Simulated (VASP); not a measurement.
# HfAl3N4 (I4/mmm) in VASP: notebook

HfAl3N4 is run at these levels: PBE; tasks: single point, relaxation of cell and atoms.

All numbers are computed with VASP 6.6.1; they aren't measurements. Logs are shortened: lines on timing, memory, paths and dates and some standing lists are left out, and cuts for length are marked.

## Step 1: The cell of the first run

It takes space group I4/mmm (No. 139, tetragonal). The conventional cell has a = 4.302 Å, b = 4.302 Å, c = 8.322 Å, α = 90.00°, β = 90.00°, γ = 90.00°. Within 2.8 Å of Hf (site symmetry 4/mmm) lie 6 N at 2.15 to 2.21 Å. Al (site symmetry 4/mmm) has 6 N at 1.95 to 2.15 Å within 2.6 Å. Within 2.8 Å of Al (site symmetry -4m2) lie 6 N at 2.08 to 2.16 Å. N (site symmetry 4mm) has 5 Al at 1.95 to 2.16 Å and 1 Hf at 2.21 Å within 2.6 Å. N (site symmetry mmm) has 4 Al at 2.08 to 2.15 Å and 2 Hf at 2.15 Å and 12 N at 2.90 to 3.09 Å within 3.1 Å.

## Step 2: Single point, PBE

Input file INCAR:

```
SYSTEM = HfAl3N4
ALGO = Normal
EDIFF = 1E-6
ENCUT = 520
GGA = PE
ISIF = 2
ISMEAR = 0
LASPH = .TRUE.
LCHARG = .TRUE.
LELF = .TRUE.
LREAL = .FALSE.
LVHAR = .TRUE.
LWAVE = .FALSE.
NBANDS = 30
NELM = 80
PREC = Accurate
SIGMA = 0.1
```

Input file KPOINTS:

```
k-points
0
G
  6 6 6
  0 0 0
```

Input file POSCAR:

```
HfAl3N4
1.0
   -2.1509499971      2.1509499971      4.1607772362
    2.1509499971     -2.1509499971      4.1607772362
    2.1509499971      2.1509499971     -4.1607772362
Hf Al N
1 3 4
Direct
    0.5000000000      0.5000000000      0.0000000000
    0.0000000000      0.0000000000      0.0000000000
    0.7500000000      0.2500000000      0.5000000000
    0.2500000000      0.7500000000      0.5000000000
    0.7660750343      0.7660750343      0.0000000000
    0.2339249657      0.2339249657      0.0000000000
    0.5000000000      0.0000000000      0.5000000000
    0.0000000000      0.5000000000      0.5000000000
```

Potentials or basis: VASP PAW PBE potentials, release 64 (Hf_pv, Al, N).

On the command line:

```
cat potpaw_PBE.64/Hf_pv/POTCAR potpaw_PBE.64/Al/POTCAR potpaw_PBE.64/N/POTCAR > POTCAR
mpirun -np 1 vasp_std > vasp.out
```

OUTCAR:

```text
SYSTEM = HfAl3N4
   EDIFF = 1E-6
   ENCUT = 520
   GGA = PE
   ISIF = 2
   ISMEAR = 0
   LASPH = .TRUE.
   LREAL = .FALSE.
   NELM = 80
   PREC = Accurate

 ion  position               nearest neighbor table
   1  0.500  0.500  0.000-   7 2.15   8 2.15   7 2.15   8 2.15   5 2.21   6 2.21   3 2.99   4 2.99
                             3 2.99   4 2.99   4 2.99   4 2.99   3 2.99   3 2.99   2 3.04   2 3.04
   2  0.000  0.000  0.000-   5 1.95   6 1.95   7 2.15   8 2.15   8 2.15   7 2.15   3 2.99   4 2.99
                             3 2.99   4 2.99   3 2.99   3 2.99   4 2.99   4 2.99   1 3.04   1 3.04
   3  0.750  0.250  0.500-   7 2.08   8 2.08   5 2.16   6 2.16   5 2.16   6 2.16   1 2.99   2 2.99
                             2 2.99   1 2.99   1 2.99   1 2.99   2 2.99   2 2.99   4 3.04   4 3.04
   4  0.250  0.750  0.500-   7 2.08   8 2.08   5 2.16   6 2.16   5 2.16   6 2.16   1 2.99   2 2.99
                             2 2.99   1 2.99   1 2.99   2 2.99   2 2.99   1 2.99   3 3.04   3 3.04
   5  0.766  0.766  0.000-   2 1.95   3 2.16   4 2.16   3 2.16   4 2.16   1 2.21
   6  0.234  0.234  0.000-   2 1.95   4 2.16   3 2.16   3 2.16   4 2.16   1 2.21
   7  0.500  0.000  0.500-   3 2.08   4 2.08   1 2.15   2 2.15   1 2.15   2 2.15
   8  0.000  0.500  0.500-   3 2.08   4 2.08   1 2.15   2 2.15   2 2.15   1 2.15

  LATTYP: Found a body centered tetragonal cell.
 ALAT       =     4.3018999942
 C/A-ratio  =     1.9343904981

  Lattice vectors:

 A1 = (  -2.1509499971,   2.1509499971,   4.1607772362)
 A2 = (   2.1509499971,  -2.1509499971,   4.1607772362)
 A3 = (   2.1509499971,   2.1509499971,  -4.1607772362)

Analysis of symmetry for initial positions (statically):
=====================================================================
 Subroutine PRICEL returns:
 Original cell was already a primitive cell.

 Routine SETGRP: Setting up the symmetry group for a
 body centered tetragonal supercell.

 Subroutine GETGRP returns: Found 16 space group operations
 (whereof 16 operations were pure point group operations)
 out of a pool of 16 trial point group operations.

The static configuration has the point symmetry D_4h.

Analysis of symmetry for dynamics (positions and initial velocities):
=====================================================================
 Subroutine PRICEL returns:
 Original cell was already a primitive cell.

 Routine SETGRP: Setting up the symmetry group for a
 body centered tetragonal supercell.

 Subroutine GETGRP returns: Found 16 space group operations
 (whereof 16 operations were pure point group operations)
 out of a pool of 16 trial point group operations.

The dynamic configuration has the point symmetry D_4h.

 Subroutine INISYM returns: Found 16 space group operations
 (whereof 16 operations are pure point group operations),
 and found     1 'primitive' translations

----------------------------------------------------------------------------------------

                                     Primitive cell

  volume of cell :      77.0008

  direct lattice vectors                    reciprocal lattice vectors
    -2.150949997  2.150949997  4.160777236     0.000000000  0.232455427  0.120169856
     2.150949997 -2.150949997  4.160777236     0.232455427  0.000000000  0.120169856
     2.150949997  2.150949997 -4.160777236     0.232455427  0.232455427  0.000000000

  length of vectors
     5.154147746  5.154147746  5.154147746     0.261679804  0.261679804  0.328741617

  position of ions in fractional coordinates (direct lattice)
     0.500000000  0.500000000  0.000000000
     0.000000000  0.000000000  0.000000000
     0.750000000  0.250000000  0.500000000
     0.250000000  0.750000000  0.500000000
     0.766075034  0.766075034  0.000000000
     0.233924966  0.233924966  0.000000000
     0.500000000  0.000000000  0.500000000
     0.000000000  0.500000000  0.500000000

  ion indices of the primitive-cell ions
   primitive index   ion index
                 1           1
                 2           2
                 3           3
                 4           4
                 5           5
                 6           6
                 7           7
                 8           8

----------------------------------------------------------------------------------------

 KPOINTS: k-points

Automatic generation of k-mesh.
 Grid dimensions read from file:
 generate k-points for:    6    6    6

 Generating k-lattice:

  Cartesian coordinates                     Fractional coordinates (reciprocal lattice)
     0.000000000  0.038742571  0.020028309     0.166666667  0.000000000 -0.000000000
     0.038742571  0.000000000  0.020028309     0.000000000  0.166666667 -0.000000000
     0.038742571  0.038742571  0.000000000     0.000000000  0.000000000  0.166666667

  Length of vectors
     0.043613301  0.043613301  0.054790270

  Shift w.r.t. Gamma in fractional coordinates (k-lattice)
     0.000000000  0.000000000  0.000000000

 Subroutine IBZKPT returns following result:
 ===========================================

 Found     30 irreducible k-points:

 Following reciprocal coordinates:
            Coordinates               Weight
  0.000000  0.000000  0.000000      1.000000
  0.166667 -0.000000  0.000000      8.000000
  0.333333 -0.000000  0.000000      8.000000
  0.500000 -0.000000  0.000000      4.000000
  0.166667  0.166667  0.000000      8.000000
  0.333333  0.166667  0.000000     16.000000
[... 16 lines left out ...]
 -0.333333 -0.333333  0.166667      8.000000
 -0.166667 -0.333333  0.166667      8.000000
 [... further k-points ...]
   k-points           NKPTS =     30   k-points in BZ     NKDIM =     30   number of bands    NBANDS=     30
   number of dos      NEDOS =    301   number of ions     NIONS =      8
   total plane-waves  NPLWV =  64000
   dimension x,y,z NGX =    40 NGY =   40 NGZ =   40
   dimension x,y,z NGXF=    80 NGYF=   80 NGZF=   80
   ions per type =               1   3   4
   NGX,Y,Z   is equivalent  to a cutoff of  12.90, 12.90, 12.90 a.u.
   NGXF,Y,Z  is equivalent  to a cutoff of  25.80, 25.80, 25.80 a.u.
 SYSTEM =  HfAl3N4
   PREC   = accura    normal or accurate (medium, high low for compatibility)
   ISTART =      0    job   : 0-new  1-cont  2-samecut
   ICHARG =      2    charge: 1-file 2-atom 10-const
   ISPIN  =      1    spin polarized calculation?
   LNONCOLLINEAR =      F non collinear calculations
   LSORBIT =      F    spin-orbit coupling
   LASPH  =      T    aspherical Exc in radial PAW
   ENCUT  =  520.0 eV  38.22 Ry    6.18 a.u.   9.58  9.58  9.58*2*pi/ulx,y,z
   NELM   =     80;   NELMIN=  2; NELMDL= -5     # of ELM steps
   EDIFF  = 0.1E-05   stopping-criterion for ELM
   LREAL  =      F    real-space projection
   EDIFFG = 0.1E-04   stopping-criterion for IOM
   NSW    =      0    number of steps for IOM
   IBRION =     -1    ionic relax: 0-MD 1-quasi-New 2-CG
   NFREE  =      0    steps in history (QN), initial steepest desc. (CG)
   ISIF   =      2    stress and relaxation
   ISYM   =      2    0-nonsym 1-usesym 2-fastsym
   POTIM  = 0.5000    time-step for ionic-motion
   TEBEG  =    0.0;   TEEND  =   0.0 temperature during run
   PSTRESS=    0.0 pullay stress
   NELECT =      39.0000    total number of electrons
   NUPDOWN=      -1.0000    fix difference up-down
   EMIN   =  10.00;   EMAX   =-10.00  energy-range for DOS
   EFERMI =   0.00;   METHOD = LEGACY
   ISMEAR =     0;   SIGMA  =   0.10  broadening in eV -4-tet -1-fermi 0-gaus
   EFERMI_NEDOS =   21; number of points for ismear=-14 and -15
   IALGO  =     38    algorithm
   IMIX   =      4    mixing-type and parameters
     AMIX     =   0.40;   BMIX     =  1.00
     AMIX_MAG =   1.60;   BMIX_MAG =  1.00
  volume/ion in A,a.u.               =       9.63        64.95
  Fermi-wavevector in a.u.,A,eV,Ry     =   1.304962  2.466021 23.169727  1.702927
  Thomas-Fermi vector in A             =   2.435863
   LORBIT       =      0    0 simple, 1 ext, 2 COOP (PROOUT), +10 PAW based schemes
   GGA     = PE    functional components
   LHFCALC =     F    Hartree Fock is set to
   AEXX    =    0.0000 exact exchange contribution
   IVDW    =     0    specifies the selected vdW correction
   LEPSILON=     F    determine dielectric tensor
   LRPA    =     F    only Hartree local field effects (RPA)
 non-spin polarized calculation
 Gauss-broadening in eV      SIGMA  =   0.10
  energy-cutoff  :      520.00
  volume of cell :       77.00
 maximum number of plane-waves:      2090
 NGX is ok and might be reduce to    40

 number of electron      38.9999999 magnetization

 Free energy of the ion-electron system (eV)
  ---------------------------------------------------
  ext. energy  EPLUGINS =         0.00000000
  ---------------------------------------------------
  free energy    TOTEN  =       -63.01957757 eV

  energy without entropy =      -63.00872519  energy(sigma->0) =      -63.01415138

 E-fermi :  11.3077     XC(G=0): -12.1460

 val. band max:       11.2642189296   @ k =   0.1667   0.1667   0.0000
 cond. band min:      11.3251900119   @ k =  -0.3333   0.5000   0.1667
 fundamental gap:      0.0609710823
 Fermi energy:        11.3077465531

 k-point     1 :       0.0000    0.0000    0.0000
  band No.  band energies     occupation
      1     -20.6446      2.00000
      2     -20.5315      2.00000
      3     -20.5315      2.00000
      4      -8.3187      2.00000
      5      -5.5282      2.00000
      6      -5.1881      2.00000
[... 22 lines left out ...]
     29      17.6751      0.00000
     30      17.6751      0.00000

 k-point     2 :       0.1667   -0.0000    0.0000
  band No.  band energies     occupation
      1     -20.6455      2.00000
      2     -20.5515      2.00000
      3     -20.5308      2.00000
      4      -8.0828      2.00000
      5      -5.5255      2.00000
      6      -5.2779      2.00000
[... 22 lines left out ...]
     29      17.3466      0.00000
     30      17.6865      0.00000

 k-point     3 :       0.3333   -0.0000    0.0000
  band No.  band energies     occupation
      1     -20.6474      2.00000
      2     -20.5906      2.00000
      3     -20.5293      2.00000
      4      -7.4412      2.00000
      5      -5.7579      2.00000
      6      -5.5782      2.00000
[... 22 lines left out ...]
     29      17.3424      0.00000
     30      17.6354      0.00000

 k-point     4 :       0.5000   -0.0000    0.0000
  band No.  band energies     occupation
      1     -20.6486      2.00000
      2     -20.6097      2.00000
      3     -20.5285      2.00000
      4      -6.6439      2.00000
      5      -6.4852      2.00000
      6      -5.6738      2.00000
[... 22 lines left out ...]
     29      16.5511      0.00000
     30      17.3267      0.00000

 k-point     5 :       0.1667    0.1667    0.0000
  band No.  band energies     occupation
      1     -20.6475      2.00000
      2     -20.5514      2.00000
      3     -20.5499      2.00000
      4      -7.7581      2.00000
      5      -5.5257      2.00000
      6      -5.4743      2.00000
[... 22 lines left out ...]
     29      17.5072      0.00000
     30      17.5937      0.00000
[... 526 lines left out ...]
     29      17.6298      0.00000
     30      17.8580      0.00000

 k-point    22 :      -0.1667    0.5000    0.1667
  band No.  band energies     occupation
      1     -20.6515      2.00000
      2     -20.5911      2.00000
      3     -20.5297      2.00000
      4      -6.9541      2.00000
      5      -6.0744      2.00000
      6      -5.8515      2.00000
[... 22 lines left out ...]
     29      17.1238      0.00000
     30      17.6080      0.00000

 k-point    23 :      -0.3333   -0.3333    0.1667
  band No.  band energies     occupation
      1     -20.6537      2.00000
      2     -20.5515      2.00000
      3     -20.5512      2.00000
      4      -7.2432      2.00000
      5      -6.0227      2.00000
      6      -5.5576      2.00000
[... 22 lines left out ...]
     29      17.6531      0.00000
     30      18.3941      0.00000

 k-point    24 :      -0.1667   -0.3333    0.1667
  band No.  band energies     occupation
      1     -20.6518      2.00000
      2     -20.5521      2.00000
      3     -20.5314      2.00000
      4      -7.7091      2.00000
      5      -5.8260      2.00000
      6      -5.5885      2.00000
[... 22 lines left out ...]
     29      17.7384      0.00000
     30      18.0217      0.00000

 [... further k-points ...]

------------------------ aborting loop because EDIFF is reached ----------------------------------------

  FORCE on cell =-STRESS in cart. coord.  units (eV):
  Direction    XX          YY          ZZ          XY          YZ          ZX
  --------------------------------------------------------------------------------------
  -------------------------------------------------------------------------------------
  Total       -0.4104474     -0.4104474     -0.4486711      0.0000000     -0.0000000      0.0000000
  in kB       -8.5402977     -8.5402977     -9.3356284      0.0000000     -0.0000000      0.0000000
  external PRESSURE =      -8.8054079 kB  Pullay stress =       0.0000000 kB

 VOLUME and BASIS-vectors are now :
 -----------------------------------------------------------------------------
  energy-cutoff  :      520.00
  volume of cell :       77.00
      direct lattice vectors                 reciprocal lattice vectors
    -2.150949997  2.150949997  4.160777236     0.000000000  0.232455427  0.120169856
     2.150949997 -2.150949997  4.160777236     0.232455427  0.000000000  0.120169856
     2.150949997  2.150949997 -4.160777236     0.232455427  0.232455427  0.000000000

 POSITION                                       TOTAL-FORCE (eV/Angst)
 -----------------------------------------------------------------------------------
      0.00000      0.00000      4.16078         0.000000      0.000000     -0.000000
      0.00000      0.00000      0.00000         0.000000      0.000000      0.000000
     -0.00000      2.15095      2.08039         0.000000      0.000000      0.000000
      2.15095     -0.00000      2.08039         0.000000      0.000000      0.000000
      0.00000      0.00000      6.37494        -0.000000     -0.000000     -0.075276
      0.00000      0.00000      1.94662         0.000000      0.000000      0.075276
      0.00000      2.15095      0.00000         0.000000      0.000000     -0.000000
      2.15095      0.00000      0.00000         0.000000      0.000000      0.000000
 -----------------------------------------------------------------------------------
    total drift:                               -0.000000     -0.000000      0.000000

  FREE ENERGIE OF THE ION-ELECTRON SYSTEM (eV)
  ---------------------------------------------------
  free  energy   TOTEN  =       -63.0195775743 eV

  energy  without entropy=      -63.0087251866  energy(sigma->0) =      -63.01415138
```

Wall time 50 s (1 thread of AMD EPYC 9R45 (Zen 5), shared host); peak memory 0.24 GiB.

Results:

| Item | Value |
| --- | --- |
| Free energy | -63.0196 eV |
| Pressure | -0.9 GPa |
| Largest force | 0.075 eV/Å |
| Band gap on the k mesh | zero (an odd number of electrons rules out a gap without spin polarisation) |

Forces in eV/Å, atoms in the order of the input:
```
Hf   0.000  0.000  0.000
Al   0.000  0.000  0.000
Al   0.000  0.000  0.000
Al   0.000  0.000  0.000
N    0.000  0.000 -0.075
N    0.000  0.000  0.075
N    0.000  0.000  0.000
N    0.000  0.000  0.000
```

Caveat: spin-orbit coupling is left out, which moves the levels of the heavy elements; an odd number of electrons without spin polarisation forces a metal; a magnetic or distorted state may lie lower.

[end of part 1 of 3]

The gap in the log of VASP goes by the Fermi energy; the results here count the filled bands.